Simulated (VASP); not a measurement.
**AlAs: single point with RPBE**

AlAs:

```
As Al
1.0
     0.00000    2.83040    2.83040
     2.83040    0.00000    2.83040
     2.83040    2.83040    0.00000
As Al
1 1
Direct
  0.75000 0.75000 0.75000
  0.00000 0.00000 0.00000
```

```json
{
 "Program": "VASP 6.6.1",
 "Task": "single point",
 "Functional": "RPBE",
 "Potentials or basis": "VASP PAW PBE potentials, release 64 (As, Al)",
 "Cutoff": "500 eV",
 "k mesh": "8 × 8 × 8",
 "Occupations": "gaussian, width 0.05 eV",
 "Spin": "no spin polarisation",
 "Dipole correction": "no",
 "Further INCAR settings": "ALGO = Normal; EDIFF = 1e-06; NBANDS = 11"
}
```

```yaml
Pressure: 4.3 GPa
Band_gap_on_the_k_mesh: 1.51 eV, indirect (least direct gap 2.19 eV)
```

Levels at points of the mesh, in eV from the valence-band top:
| k point | band 2 | band 3 | band 4 | band 5 | band 6 | band 7 |
| --- | --- | --- | --- | --- | --- | --- |
| (0.00, 0.00, 0.00) | 0.00 | 0.00 | 0.00 | 2.19 | 4.32 | 4.32 |
| (0.50, 0.00, 0.00) | -5.54 | -0.82 | -0.82 | 2.24 | 4.71 | 4.71 |
| (0.50, 0.50, 0.00) | -5.40 | -2.17 | -2.17 | 1.51 | 2.37 | 10.40 |

It took 23 s on 1 thread of AMD EPYC 7R43 64-Core Processor (Zen 3) (shared host), peak memory 0.13 GiB.

Caveat: the PAW data sets were made with another functional, which shifts forces and pressure a little. A k mesh can miss the band edges.
